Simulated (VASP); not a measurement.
# PtSe2 (P-3m1) in VASP: relaxation of cell and atoms with PBE

Aim: the relaxation of cell and atoms of PtSe2 with PBE.

Program: VASP 6.6.1. These are calculated values, not measurements. Logs are shortened: lines on timing, memory, paths and dates and some standing lists are left out, and cuts for length are marked.

**1. The cell of the first run**

The structure is trigonal, space group P-3m1 (No. 164). Conventional cell: a = 3.724 Å, b = 3.724 Å, c = 5.062 Å, α = 90.00°, β = 90.00°, γ = 120.00°. Pt (site symmetry -3m) has 6 Se at 2.49 Å within 3.3 Å. Within 3.4 Å of Se (site symmetry 3m) lie 3 Pt at 2.49 Å and 6 Se at 3.32 Å.

**2. Relaxation of cell and atoms, PBE**

Contents of INCAR:

```
SYSTEM = PtSe2
PREC = Accurate ; ENCUT = 500
EDIFF = 1E-7 ; ISMEAR = 0
SIGMA = 0.1 ; LREAL = .FALSE.
LASPH = .TRUE. ; NELM = 120
ALGO = Normal ; ISIF = 3
LWAVE = .FALSE. ; LCHARG = .FALSE.
GGA = PE ; IBRION = 2
NSW = 100 ; EDIFFG = -0.005
GGA_COMPAT = .FALSE. ; NELMIN = 4
KPAR = 8
```

Contents of KPOINTS:

```
Automatic mesh
0
G
  12 12 8
  0 0 0
```

Contents of POSCAR:

```
PtSe2
1.0
    3.7240006046      0.0000000000      0.0000000000
   -1.8620003023      3.2250791273      0.0000000000
    0.0000000000      0.0000000000      5.0620000000
Pt Se
1 2
Direct
    0.0000000000      0.0000000000      0.0000000000
    0.3333333333      0.6666666667      0.2500000000
    0.6666666667      0.3333333333      0.7500000000
```

Potentials or basis: VASP PAW PBE potentials, release 64 (Pt, Se).

The run is started by

```console
$ cat potpaw_PBE.64/Pt/POTCAR potpaw_PBE.64/Se/POTCAR > POTCAR
$ mpirun -np 8 vasp_std > vasp.out
```

OUTCAR:

```text
SYSTEM = PtSe2
   PREC = Accurate
   ENCUT = 500
   EDIFF = 1E-7
   ISMEAR = 0
   LREAL = .FALSE.
   LASPH = .TRUE.
   NELM = 120
   ISIF = 3
   GGA = PE
   IBRION = 2
   NSW = 100
   EDIFFG = -0.005
   NELMIN = 4

 ion  position               nearest neighbor table
   1  0.000  0.000  0.000-   2 2.49   3 2.49   3 2.49   2 2.49   3 2.49   2 2.49
   2  0.333  0.667  0.250-   1 2.49   1 2.49   1 2.49
   3  0.667  0.333  0.750-   1 2.49   1 2.49   1 2.49

  LATTYP: Found a hexagonal cell.
 ALAT       =     3.7240006046
 C/A-ratio  =     1.3592908642

  Lattice vectors:

 A1 = (   3.7240006046,   0.0000000000,   0.0000000000)
 A2 = (  -1.8620003023,   3.2250791273,   0.0000000000)
 A3 = (   0.0000000000,   0.0000000000,   5.0620000000)

Analysis of symmetry for initial positions (statically):
=====================================================================
 Subroutine PRICEL returns:
 Original cell was already a primitive cell.

 Routine SETGRP: Setting up the symmetry group for a
 hexagonal supercell.

 Subroutine GETGRP returns: Found 12 space group operations
 (whereof 12 operations were pure point group operations)
 out of a pool of 24 trial point group operations.

The static configuration has the point symmetry D_3d.

Analysis of symmetry for dynamics (positions and initial velocities):
=====================================================================
 Subroutine PRICEL returns:
 Original cell was already a primitive cell.

 Routine SETGRP: Setting up the symmetry group for a
 hexagonal supercell.

 Subroutine GETGRP returns: Found 12 space group operations
 (whereof 12 operations were pure point group operations)
 out of a pool of 24 trial point group operations.

The dynamic configuration has the point symmetry D_3d.

 Subroutine INISYM returns: Found 12 space group operations
 (whereof 12 operations are pure point group operations),
 and found     1 'primitive' translations

----------------------------------------------------------------------------------------

                                     Primitive cell

  volume of cell :      60.7956

  direct lattice vectors                    reciprocal lattice vectors
     3.724000605  0.000000000  0.000000000     0.268528420  0.155034956  0.000000000
    -1.862000302  3.225079127  0.000000000     0.000000000  0.310069912  0.000000000
     0.000000000  0.000000000  5.062000000     0.000000000  0.000000000  0.197550375

  length of vectors
     3.724000605  3.724000605  5.062000000     0.310069912  0.310069912  0.197550375
[... 83 lines left out ...]
   EDIFF  = 0.1E-06   stopping-criterion for ELM
   LREAL  =      F    real-space projection
   EDIFFG = -.5E-02   stopping-criterion for IOM
   NSW    =    100    number of steps for IOM
   IBRION =      2    ionic relax: 0-MD 1-quasi-New 2-CG
   NFREE  =      1    steps in history (QN), initial steepest desc. (CG)
   ISIF   =      3    stress and relaxation
   ISYM   =      2    0-nonsym 1-usesym 2-fastsym
   POTIM  = 0.5000    time-step for ionic-motion
   TEBEG  =    0.0;   TEEND  =   0.0 temperature during run
   PSTRESS=    0.0 pullay stress
   NELECT =      22.0000    total number of electrons
   NUPDOWN=      -1.0000    fix difference up-down
   EMIN   =  10.00;   EMAX   =-10.00  energy-range for DOS
   EFERMI =   0.00;   METHOD = LEGACY
   ISMEAR =     0;   SIGMA  =   0.10  broadening in eV -4-tet -1-fermi 0-gaus
   EFERMI_NEDOS =   21; number of points for ismear=-14 and -15
   IALGO  =     38    algorithm
   IMIX   =      4    mixing-type and parameters
     AMIX     =   0.40;   BMIX     =  1.00
     AMIX_MAG =   1.60;   BMIX_MAG =  1.00
  volume/ion in A,a.u.               =      20.27       136.76
  Fermi-wavevector in a.u.,A,eV,Ry     =   1.166608  2.204570 18.517180  1.360974
  Thomas-Fermi vector in A             =   2.303119
   LORBIT       =      0    0 simple, 1 ext, 2 COOP (PROOUT), +10 PAW based schemes
   GGA     = PE    functional components
   LHFCALC =     F    Hartree Fock is set to
   AEXX    =    0.0000 exact exchange contribution
   IVDW    =     0    specifies the selected vdW correction
   LEPSILON=     F    determine dielectric tensor
   LRPA    =     F    only Hartree local field effects (RPA)
 conjugate gradient relaxation of ions
 non-spin polarized calculation
 Gauss-broadening in eV      SIGMA  =   0.10
  energy-cutoff  :      500.00
  volume of cell :       60.80
 maximum number of plane-waves:      1560
   NGX = 13   NGY = 13   NGZ = 19

--------------------------------------- Ionic step        1  -------------------------------------------

 number of electron      21.9999999 magnetization

 Free energy of the ion-electron system (eV)
  ---------------------------------------------------
  ext. energy  EPLUGINS =         0.00000000
  ---------------------------------------------------
  free energy    TOTEN  =       -14.18682714 eV

  energy without entropy =      -14.18336810  energy(sigma->0) =      -14.18509762

------------------------ aborting loop because EDIFF is reached ----------------------------------------

  FORCE on cell =-STRESS in cart. coord.  units (eV):
  Direction    XX          YY          ZZ          XY          YZ          ZX
  --------------------------------------------------------------------------------------
  -------------------------------------------------------------------------------------
  Total        3.0205050      3.0205050      2.2689328     -0.0000000      0.0000000      0.0000000
  in kB       79.6008828     79.6008828     59.7943244     -0.0000000      0.0000000      0.0000000
  external PRESSURE =      72.9986967 kB  Pullay stress =       0.0000000 kB
[... 965 lines left out ...]
      4      -0.4837      2.00000
      5      -0.3112      2.00000
      6       1.1346      2.00000
      7       1.5069      2.00000
      8       2.4244      2.00000
      9       3.7362      2.00000
     10       4.2649      2.00000
     11       5.3201      1.64023
     12       6.1699      0.00000
     13       6.6687      0.00000
     14      10.1713      0.00000
     15      10.5870      0.00000

 [... further k-points ...]

[... ionic steps 4 to 37 ...]

--------------------------------------- Ionic step       38  -------------------------------------------

 number of electron      21.9999995 magnetization

------------------------ aborting loop because EDIFF is reached ----------------------------------------
[... 69 lines left out ...]
--------------------------------------- Ionic step       40  -------------------------------------------

 number of electron      21.9999995 magnetization

 Free energy of the ion-electron system (eV)
  ---------------------------------------------------
  ext. energy  EPLUGINS =         0.00000000
  ---------------------------------------------------
  free energy    TOTEN  =       -14.29710998 eV

  energy without entropy =      -14.29710995  energy(sigma->0) =      -14.29710996

 E-fermi :   3.9973     XC(G=0):  -9.3225

 val. band max:        3.6745155414   @ k =   0.0833   0.0833   0.0000
 cond. band min:       4.3218344575   @ k =   0.0000   0.2500   0.2500
 fundamental gap:      0.6473189161
 Fermi energy:         3.9972929578
[... 462 lines left out ...]
  FREE ENERGIE OF THE ION-ELECTRON SYSTEM (eV)
  ---------------------------------------------------
  free  energy   TOTEN  =       -14.2971099799 eV

  energy  without entropy=      -14.2971099498  energy(sigma->0) =      -14.29710996

 reached required accuracy - stopping structural energy minimisation
```

CONTCAR:

```text
PtSe2
   1.00000000000000
     3.7550696178022940    0.0000000000000000   -0.0000000000000001
    -1.8775348089011470    3.2519856820038839    0.0000000000000002
     0.0000000000000004    0.0000000000000010    6.1647531234110877
  Pt              Se
     1     2
Direct
     1.0000000000000000    0.0000000000000000    0.0000000000000000
     0.3333333332999970    0.6666666667000030    0.2116077044819349
     0.6666666667000030    0.3333333332999970    0.7883922955180650

  0.00000000E+00  0.00000000E+00  0.00000000E+00
  0.00000000E+00  0.00000000E+00  0.00000000E+00
  0.00000000E+00  0.00000000E+00  0.00000000E+00
```

It took 6.2 min on 8 MPI ranks of AMD EPYC 7R13 (Zen 3), shared host; peak memory 0.29 GiB.

What came out:

```
Free energy                           : -14.2971 eV
Relaxed volume                        : 25.09 Å³/atom
Relaxed cell                          : a = 3.755 Å, b = 3.755 Å, c = 6.165 Å, α = 90.00°, β = 90.00°, γ = 120.00°
Space group after relaxing (to 0.1 Å) : P-3m1 (No. 164)
Energy gained by relaxing             : 36.8 meV/atom
Ionic steps                           : 40
Pressure after relaxing               : 0.0 GPa
Band gap on the k mesh                : 0.65 eV (least direct gap 0.84 eV)
```

Forces on the atoms (eV/Å):
```
Pt   0.000  0.000  0.000
Se   0.000  0.000 -0.003
Se   0.000  0.000  0.003
```

The path:
| step | energy change (eV) | largest force (eV/Å) | pressure (GPa) | volume (Å³) |
| --- | --- | --- | --- | --- |
| 1 | 0.0000 | 0.5693 | 7.30 | 60.80 |
| 2 | 0.0970 | 0.9697 | -8.11 | 69.28 |
| 3 | -0.0733 | 0.1354 | 0.00 | 63.95 |
| 4 | -0.0733 | 0.1220 | 0.13 | 63.88 |
| 5 | -0.0733 | 0.1099 | 0.26 | 63.81 |
| 6 | -0.0748 | 0.0935 | 0.24 | 64.00 |
| 7 | -0.0784 | 0.0444 | 0.18 | 64.57 |
| 8 | -0.0822 | 0.0546 | 0.14 | 65.70 |
| 9 | -0.0839 | 0.0316 | 0.03 | 65.96 |
| 10 | -0.0883 | 0.0364 | -0.28 | 66.72 |
| 11 | -0.0934 | 0.1684 | -0.82 | 68.23 |
| 12 | -0.0942 | 0.2296 | -1.05 | 68.93 |
| 13 | -0.0951 | 0.2246 | -0.94 | 69.01 |
| 14 | -0.0972 | 0.2085 | -0.64 | 69.25 |
| 15 | -0.0992 | 0.1696 | 0.01 | 69.71 |
| 16 | -0.0998 | 0.1521 | 0.07 | 69.73 |
| 17 | -0.1014 | 0.0993 | 0.26 | 69.77 |
| 18 | -0.1029 | 0.0070 | 0.65 | 69.85 |
| 19 | -0.1038 | 0.0107 | 0.35 | 70.12 |
| 20 | -0.1042 | 0.0387 | -0.11 | 70.55 |
| 21 | -0.1042 | 0.0346 | -0.04 | 70.49 |
| 22 | -0.1044 | 0.0307 | -0.04 | 70.53 |
| 23 | -0.1046 | 0.0194 | -0.01 | 70.66 |
| 24 | -0.1051 | 0.0037 | 0.05 | 70.92 |
| 25 | -0.1056 | 0.0510 | 0.16 | 71.44 |
| 26 | -0.1058 | 0.0469 | 0.13 | 71.52 |
| 27 | -0.1062 | 0.0343 | 0.03 | 71.77 |
| 28 | -0.1069 | 0.0097 | -0.15 | 72.26 |
| 29 | -0.1077 | 0.0379 | -0.49 | 73.25 |
| 30 | -0.1080 | 0.0353 | -0.45 | 73.33 |
| 31 | -0.1087 | 0.0273 | -0.34 | 73.60 |
| 32 | -0.1097 | 0.0091 | -0.10 | 74.13 |
| 33 | -0.1098 | 0.0341 | 0.42 | 75.17 |
| 34 | -0.1101 | 0.0146 | 0.18 | 74.68 |
| 35 | -0.1102 | 0.0024 | 0.11 | 74.92 |
| 36 | -0.1102 | 0.0129 | 0.04 | 75.22 |
| 37 | -0.1102 | 0.0132 | 0.01 | 75.24 |
| 38 | -0.1103 | 0.0141 | -0.06 | 75.31 |
| 39 | -0.1103 | 0.0062 | -0.02 | 75.29 |
| 40 | -0.1103 | 0.0026 | -0.01 | 75.28 |

Final structure:
```
CELL_PARAMETERS angstrom
3.75507 0.00000 0.00000
-1.87753 3.25199 0.00000
0.00000 0.00000 6.16475
ATOMIC_POSITIONS crystal
Pt 0.00000 0.00000 0.00000
Se 0.33333 0.66667 0.21161
Se 0.66667 0.33333 0.78839
```

Levels at points of the mesh, in eV from the valence-band top:
```csv
k point,band 7,band 8,band 9,band 10,band 11,band 12,band 13,band 14,band 15
"(0.00, 0.00, 0.00)",-3.21,-1.81,-0.44,-0.44,-0.15,2.42,2.42,4.11,4.96
"(0.50, 0.00, 0.00)",-2.70,-2.65,-2.31,-2.31,-2.16,1.68,2.39,4.60,5.94
"(0.00, 0.00, 0.50)",-3.21,-1.68,-1.41,-0.49,-0.49,2.55,2.55,5.14,5.84
"(0.50, 0.00, 0.50)",-2.72,-2.70,-2.40,-2.20,-1.41,1.99,2.11,4.28,5.52
```

Caveat: the volume moved by over 15 % at a fixed basis, so the end points are rough; spin-orbit coupling is left out, which moves the levels of the heavy elements; this functional lacks dispersion, which binds layers or chains, so the pressure and a relaxed spacing across them are unreliable. PBE usually gives volumes a little too large and moduli too small.
